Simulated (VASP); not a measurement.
Wanted: the native input for a VASP 6.6.1 run.

```yaml
Task: single point
Functional: PBE
Potentials_or_basis: VASP PAW PBE potentials, release 64 (Ge_d)
Cutoff: 520 eV
k_mesh: 13 × 13 × 13
Occupations: fermi-dirac, width 0.05 eV
Spin: no spin polarisation
Dipole_correction: no
Further_INCAR_settings: ALGO = Normal; EDIFF = 1e-06; NBANDS = 13
```

The structure of Ge lies in POSCAR:

```
Ge
1.0
    2.7120740316     -0.0271207403      0.0000000000
   -0.0271207403      2.7120740316      0.0000000000
    0.0000000000      0.0000000000      2.7120740316
Ge
1
Direct
    0.0000000000      0.0000000000      0.0000000000
```

This cell differs from its parent crystal: xy shear strain of -2 %.

The input as run:

INCAR

```
SYSTEM = Ge
PREC = Accurate
ENCUT = 520
EDIFF = 1E-6
ISMEAR = -1
SIGMA = 0.05
LREAL = .FALSE.
LASPH = .TRUE.
NELM = 100
ALGO = Normal
ISIF = 2
LWAVE = .FALSE.
LCHARG = .FALSE.
GGA = PE
NBANDS = 13
```

KPOINTS

```
Automatic mesh
0
G
  13 13 13
  0 0 0
```

Potentials or basis: VASP PAW PBE potentials, release 64 (Ge_d).

Launch:

```console
$ cat potpaw_PBE.64/Ge_d/POTCAR > POTCAR
$ mpirun -np 1 vasp_std > vasp.out
```

It gave:

* Pressure: -0.1 GPa
* Band gap on the k mesh: zero (band 7 reaches 12.43 eV, above the bottom of band 8 at 3.61 eV)

Caveat: the cell differs from its parent crystal (xy shear strain of -2 %).

Wall time 83 s on 1 thread of Intel Xeon 8259CL, with other jobs on the host, peak memory 0.19 GiB.
